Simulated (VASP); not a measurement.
# Ho2O (P6_3/mmc) in VASP: notebook

Ho2O is run at these levels: PBE; tasks: relaxation of cell and atoms, single point.

All numbers are computed with VASP 6.6.1; they aren't measurements. Logs are shortened: lines on timing, memory, paths and dates and some standing lists are left out, and cuts for length are marked.

### Step 1. The cell of the first run

It takes space group P6_3/mmc (No. 194, hexagonal). The conventional cell has a = 3.750 Å, b = 3.750 Å, c = 11.045 Å, α = 90.00°, β = 90.00°, γ = 120.00°. Within 2.9 Å of Ho (site symmetry -6m2) lie 3 O at 2.16 Å. Within 3.6 Å of Ho (site symmetry -3m) lie 2 O at 2.76 Å and 6 Ho at 3.51 Å. O (site symmetry -6m2) has 5 Ho at 2.16 to 2.76 Å within 2.9 Å.

The cell was built from a structure type or drawn by symmetry, and may not be a known phase.

### Step 2. Relaxation of cell and atoms, PBE

INCAR

```
PREC = Accurate
ENCUT = 600
EDIFF = 1E-7
ISMEAR = 0
SIGMA = 0.1
LREAL = F
LASPH = T
NELM = 200
ALGO = Normal
ISIF = 3
LWAVE = F
LCHARG = F
GGA = PE
IBRION = 2
NSW = 100
EDIFFG = -0.01
GGA_COMPAT = F
NELMIN = 4
LMAXMIX = 6
```

KPOINTS

```
regular mesh
0
Gamma
  12 12 4
```

POSCAR

```
Ho2O
1.0
    3.7496613507      0.0000000000      0.0000000000
   -1.8748306754      3.2473019853      0.0000000000
    0.0000000000      0.0000000000     11.0454435727
Ho O
4 2
Direct
    0.6666666667      0.3333333333      0.2500000000
    0.3333333333      0.6666666667      0.7500000000
    0.0000000000      0.0000000000      0.0000000000
    0.0000000000      0.0000000000      0.5000000000
    0.0000000000      0.0000000000      0.2500000000
    0.0000000000      0.0000000000      0.7500000000
```

Potentials or basis: VASP PAW PBE potentials, release 64 (Ho_3, O), 4f in core.

Run with:

```bash
cat potpaw_PBE.64/Ho_3/POTCAR potpaw_PBE.64/O/POTCAR > POTCAR
mpirun -np 1 vasp_std > vasp.out
```

OUTCAR:

```text
PREC = Accurate
   ENCUT = 600
   EDIFF = 1E-7
   ISMEAR = 0
   LREAL = F
   LASPH = T
   NELM = 200
   ISIF = 3
   GGA = PE
   IBRION = 2
   NSW = 100
   EDIFFG = -0.01
   NELMIN = 4

 ion  position               nearest neighbor table
   1  0.667  0.333  0.250-   5 2.16   5 2.16   5 2.16   3 3.51   4 3.51   4 3.51   3 3.51   4 3.51
                             3 3.51
   2  0.333  0.667  0.750-   6 2.16   6 2.16   6 2.16   3 3.51   4 3.51   4 3.51   3 3.51   4 3.51
                             3 3.51
   3  0.000  0.000  0.000-   5 2.76   6 2.76   1 3.51   2 3.51   1 3.51   2 3.51   1 3.51   2 3.51

   4  0.000  0.000  0.500-   5 2.76   6 2.76   1 3.51   2 3.51   1 3.51   2 3.51   1 3.51   2 3.51

   5  0.000  0.000  0.250-   1 2.16   1 2.16   1 2.16   4 2.76   3 2.76
   6  0.000  0.000  0.750-   2 2.16   2 2.16   2 2.16   4 2.76   3 2.76

  LATTYP: Found a hexagonal cell.
 ALAT       =     3.7496613507
 C/A-ratio  =     2.9457176368

  Lattice vectors:

 A1 = (   3.7496613507,   0.0000000000,   0.0000000000)
 A2 = (  -1.8748306754,   3.2473019853,   0.0000000000)
 A3 = (   0.0000000000,   0.0000000000,  11.0454435727)

Analysis of symmetry for initial positions (statically):
=====================================================================
 Subroutine PRICEL returns:
 Original cell was already a primitive cell.

 Routine SETGRP: Setting up the symmetry group for a
 hexagonal supercell.

 Subroutine GETGRP returns: Found 24 space group operations
 (whereof 12 operations were pure point group operations)
 out of a pool of 24 trial point group operations.

The static configuration has the point symmetry D_3d.
 The point group associated with its full space group is D_6h.

Analysis of symmetry for dynamics (positions and initial velocities):
=====================================================================
 Subroutine PRICEL returns:
 Original cell was already a primitive cell.

 Routine SETGRP: Setting up the symmetry group for a
 hexagonal supercell.

 Subroutine GETGRP returns: Found 24 space group operations
 (whereof 12 operations were pure point group operations)
 out of a pool of 24 trial point group operations.

The dynamic configuration has the point symmetry D_3d.
 The point group associated with its full space group is D_6h.

 Subroutine INISYM returns: Found 24 space group operations
 (whereof 12 operations are pure point group operations),
 and found     1 'primitive' translations

----------------------------------------------------------------------------------------

                                     Primitive cell

  volume of cell :     134.4924

  direct lattice vectors                    reciprocal lattice vectors
     3.749661351  0.000000000  0.000000000     0.266690751  0.153973977  0.000000000
    -1.874830675  3.247301985  0.000000000     0.000000000  0.307947953  0.000000000
     0.000000000  0.000000000 11.045443573     0.000000000  0.000000000  0.090535069

  length of vectors
     3.749661351  3.749661351 11.045443573     0.307947953  0.307947953  0.090535069

  position of ions in fractional coordinates (direct lattice)
     0.666666667  0.333333333  0.250000000
     0.333333333  0.666666667  0.750000000
     0.000000000  0.000000000  0.000000000
     0.000000000  0.000000000  0.500000000
     0.000000000  0.000000000  0.250000000
     0.000000000  0.000000000  0.750000000

  ion indices of the primitive-cell ions
   primitive index   ion index
                 1           1
                 2           2
                 3           3
                 4           4
                 5           5
                 6           6

----------------------------------------------------------------------------------------

 KPOINTS: regular mesh

Automatic generation of k-mesh.
 Grid dimensions read from file:
 generate k-points for:   12   12    4

 Generating k-lattice:

  Cartesian coordinates                     Fractional coordinates (reciprocal lattice)
     0.022224229  0.012831165  0.000000000     0.083333333 -0.000000000  0.000000000
     0.000000000  0.025662329  0.000000000     0.000000000  0.083333333  0.000000000
     0.000000000  0.000000000  0.022633767     0.000000000  0.000000000  0.250000000

  Length of vectors
     0.025662329  0.025662329  0.022633767

  Shift w.r.t. Gamma in fractional coordinates (k-lattice)
     0.000000000  0.000000000  0.000000000

 Subroutine IBZKPT returns following result:
 ===========================================

 Found     57 irreducible k-points:

 Following reciprocal coordinates:
            Coordinates               Weight
  0.000000  0.000000  0.000000      1.000000
  0.083333  0.000000  0.000000      6.000000
  0.166667  0.000000  0.000000      6.000000
  0.250000  0.000000  0.000000      6.000000
  0.333333 -0.000000  0.000000      6.000000
  0.416667  0.000000  0.000000      6.000000
[... 16 lines left out ...]
  0.250000  0.000000  0.250000     12.000000
  0.333333 -0.000000  0.250000     12.000000
 [... further k-points ...]
   k-points           NKPTS =     57   k-points in BZ     NKDIM =     57   number of bands    NBANDS=     28
   number of dos      NEDOS =    301   number of ions     NIONS =      6
   total plane-waves  NPLWV =  81000
   dimension x,y,z NGX =    30 NGY =   30 NGZ =   90
   dimension x,y,z NGXF=    60 NGYF=   60 NGZF=  180
   ions per type =               4   2
   NGX,Y,Z   is equivalent  to a cutoff of  13.30, 13.30, 13.55 a.u.
   NGXF,Y,Z  is equivalent  to a cutoff of  26.60, 26.60, 27.09 a.u.
 SYSTEM =  unknown system
   PREC   = accura    normal or accurate (medium, high low for compatibility)
   ISTART =      0    job   : 0-new  1-cont  2-samecut
   ICHARG =      2    charge: 1-file 2-atom 10-const
   ISPIN  =      1    spin polarized calculation?
   LNONCOLLINEAR =      F non collinear calculations
   LSORBIT =      F    spin-orbit coupling
   LASPH  =      T    aspherical Exc in radial PAW
   ENCUT  =  600.0 eV  44.10 Ry    6.64 a.u.   7.49  7.49 22.06*2*pi/ulx,y,z
   NELM   =    200;   NELMIN=  4; NELMDL= -5     # of ELM steps
   EDIFF  = 0.1E-06   stopping-criterion for ELM
   LREAL  =      F    real-space projection
   EDIFFG = -.1E-01   stopping-criterion for IOM
   NSW    =    100    number of steps for IOM
   IBRION =      2    ionic relax: 0-MD 1-quasi-New 2-CG
   NFREE  =      1    steps in history (QN), initial steepest desc. (CG)
   ISIF   =      3    stress and relaxation
   ISYM   =      2    0-nonsym 1-usesym 2-fastsym
   POTIM  = 0.5000    time-step for ionic-motion
   TEBEG  =    0.0;   TEEND  =   0.0 temperature during run
   PSTRESS=    0.0 pullay stress
   NELECT =      48.0000    total number of electrons
   NUPDOWN=      -1.0000    fix difference up-down
   EMIN   =  10.00;   EMAX   =-10.00  energy-range for DOS
   EFERMI =   0.00;   METHOD = LEGACY
   ISMEAR =     0;   SIGMA  =   0.10  broadening in eV -4-tet -1-fermi 0-gaus
   EFERMI_NEDOS =   21; number of points for ismear=-14 and -15
   IALGO  =     38    algorithm
   IMIX   =      4    mixing-type and parameters
     AMIX     =   0.40;   BMIX     =  1.00
     AMIX_MAG =   1.60;   BMIX_MAG =  1.00
  volume/ion in A,a.u.               =      22.42       151.27
  Fermi-wavevector in a.u.,A,eV,Ry     =   1.161242  2.194429 18.347215  1.348482
  Thomas-Fermi vector in A             =   2.297816
   LORBIT       =      0    0 simple, 1 ext, 2 COOP (PROOUT), +10 PAW based schemes
   GGA     = PE    functional components
   LHFCALC =     F    Hartree Fock is set to
   AEXX    =    0.0000 exact exchange contribution
   IVDW    =     0    specifies the selected vdW correction
   LEPSILON=     F    determine dielectric tensor
   LRPA    =     F    only Hartree local field effects (RPA)
 conjugate gradient relaxation of ions
 non-spin polarized calculation
 Gauss-broadening in eV      SIGMA  =   0.10
  energy-cutoff  :      600.00
  volume of cell :      134.49
 maximum number of plane-waves:      4529
 NGX is ok and might be reduce to    30
   NGX = 15   NGY = 15   NGZ = 45

--------------------------------------- Ionic step        1  -------------------------------------------

 number of electron      48.0000000 magnetization

 Free energy of the ion-electron system (eV)
  ---------------------------------------------------
  ext. energy  EPLUGINS =         0.00000000
  ---------------------------------------------------
  free energy    TOTEN  =       -39.03906035 eV

  energy without entropy =      -39.01395347  energy(sigma->0) =      -39.02650691

------------------------ aborting loop because EDIFF is reached ----------------------------------------

  FORCE on cell =-STRESS in cart. coord.  units (eV):
  Direction    XX          YY          ZZ          XY          YZ          ZX
  --------------------------------------------------------------------------------------
  -------------------------------------------------------------------------------------
  Total        1.0231488      1.0231488      0.4261306     -0.0000000     -0.0000000      0.0000000
  in kB       12.1885351     12.1885351      5.0763950     -0.0000000     -0.0000000      0.0000000
  external PRESSURE =       9.8178218 kB  Pullay stress =       0.0000000 kB
[... 25 lines left out ...]
  energy  without entropy=      -39.0139534666  energy(sigma->0) =      -39.02650691

--------------------------------------- Ionic step        2  -------------------------------------------

 number of electron      48.0000003 magnetization

 E-fermi :   3.4135     XC(G=0):  -9.9794

 val. band max:        3.4133413814   @ k =   0.4167   0.0833   0.2500
 cond. band min:       3.4183166548   @ k =   0.3333   0.2500   0.2500
 fundamental gap:      0.0049752734
 Fermi energy:         3.4135419475

 k-point     1 :       0.0000    0.0000    0.0000
  band No.  band energies     occupation
      1     -21.1939      2.00000
      2     -21.1221      2.00000
      3     -20.8198      2.00000
      4     -20.8198      2.00000
      5     -20.8131      2.00000
      6     -20.8131      2.00000
[... 772 lines left out ...]
  energy  without entropy=      -39.0151876314  energy(sigma->0) =      -39.02803554

--------------------------------------- Ionic step        3  -------------------------------------------

 number of electron      48.0000002 magnetization

 Free energy of the ion-electron system (eV)
  ---------------------------------------------------
  ext. energy  EPLUGINS =         0.00000000
  ---------------------------------------------------
  free energy    TOTEN  =       -39.04409469 eV

  energy without entropy =      -39.01867562  energy(sigma->0) =      -39.03138515

 E-fermi :   3.4600     XC(G=0): -10.0174

 val. band max:        3.4338998058   @ k =   0.1667   0.1667   0.5000
 cond. band min:       3.4630241299   @ k =   0.3333   0.2500   0.2500
 fundamental gap:      0.0291243241
 Fermi energy:         3.4600343100

 k-point     1 :       0.0000    0.0000    0.0000
  band No.  band energies     occupation
      1     -21.1308      2.00000
      2     -21.0563      2.00000
      3     -20.7458      2.00000
      4     -20.7458      2.00000
      5     -20.7390      2.00000
      6     -20.7390      2.00000
[... 768 lines left out ...]
  FREE ENERGIE OF THE ION-ELECTRON SYSTEM (eV)
  ---------------------------------------------------
  free  energy   TOTEN  =       -39.0440946879 eV

  energy  without entropy=      -39.0186756191  energy(sigma->0) =      -39.03138515

 reached required accuracy - stopping structural energy minimisation
```

Run time: 5.4 min. Hardware: 1 thread of Intel Xeon 6975P-C (Granite Rapids), shared host; peak memory 0.43 GiB.

What came out:

- Free energy: -39.0441 eV
- Relaxed volume: 22.66 Å³/atom
- Relaxed cell: a = 3.767 Å, b = 3.767 Å, c = 11.066 Å, α = 90.00°, β = 90.00°, γ = 120.00°
- Space group after relaxing (to 0.1 Å): P6_3/mmc (No. 194)
- Energy gained by relaxing: 0.8 meV/atom
- Ionic steps: 3
- Pressure after relaxing: 0.0 GPa
- Band gap on the k mesh: zero (bands 24 and 25 overlap by 1.50 eV)

The path:
```
step  energy change (eV)  largest force (eV/Å)  pressure (GPa)  volume (Å³)
   1              0.0000                0.0000            0.98       134.49
   2             -0.0018                0.0000           -0.74       137.18
   3             -0.0050                0.0000            0.00       135.98
```

Final structure:
```cif
data_structure
_symmetry_space_group_name_H-M 'P 1'
_symmetry_Int_Tables_number 1
_cell_length_a 3.7667
_cell_length_b 3.7667
_cell_length_c 11.0664
_cell_angle_alpha 90.000
_cell_angle_beta 90.000
_cell_angle_gamma 120.000
_cell_volume 135.98
loop_
_atom_site_label
_atom_site_type_symbol
_atom_site_fract_x
_atom_site_fract_y
_atom_site_fract_z
_atom_site_occupancy
Ho1 Ho 0.66667 0.33333 0.25000 1
Ho2 Ho 0.33333 0.66667 0.75000 1
Ho3 Ho 0.00000 0.00000 0.00000 1
Ho4 Ho 0.00000 0.00000 0.50000 1
O1 O 0.00000 0.00000 0.25000 1
O2 O 0.00000 0.00000 0.75000 1
```

Caveat: spin-orbit coupling is left out, which moves the levels of the heavy elements; the 4f electrons are frozen in the core, so they carry no moment and show no levels; the run has no spin polarisation.

(Continued in part 2 of 2.)
